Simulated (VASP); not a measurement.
Tl: single point with LDA

The system is Tl.

```xyz
2
Lattice="0.0000 3.1055 3.1055 3.1055 0.0000 3.1055 3.1055 3.1055 0.0000" Properties=species:S:1:pos:R:3 pbc="T T T"
Tl   -0.7764   -0.7764   -0.7764
Tl    0.7764    0.7764    0.7764
```

This isn't the form of Tl at room conditions, which is hcp.

```
Program                : VASP 6.6.1
Task                   : single point
Functional             : LDA
Potentials or basis    : VASP PAW LDA potentials, release 64 (Tl_d)
Cutoff                 : 500 eV
k mesh                 : 10 × 10 × 10
Occupations            : fermi-dirac, width 0.1 eV
Spin                   : no spin polarisation
Dipole correction      : no
Further INCAR settings : ALGO = Normal; EDIFF = 1e-06; NBANDS = 20
```

```yaml
Pressure: 11.4 GPa
Band_gap_on_the_k_mesh: zero (bands 13 and 14 overlap by 5.02 eV)
```

Levels at points of the mesh, in eV from the Fermi level:
```csv
k point,band 11,band 12,band 13,band 14,band 15,band 16
"(0.00, 0.00, 0.00)",-10.66,1.78,3.58,3.58,3.58,5.17
"(0.50, 0.00, 0.00)",-7.89,-5.30,1.50,1.50,2.34,6.37
"(0.50, 0.50, 0.00)",-6.25,-6.25,-0.67,-0.67,2.98,2.98
```

Wall time 33 s on 1 thread of Intel Xeon 8481C, on a shared host, peak memory 0.17 GiB.

Caveat: the cell stands under pressure; spin-orbit coupling is left out, which moves the levels of the heavy elements.
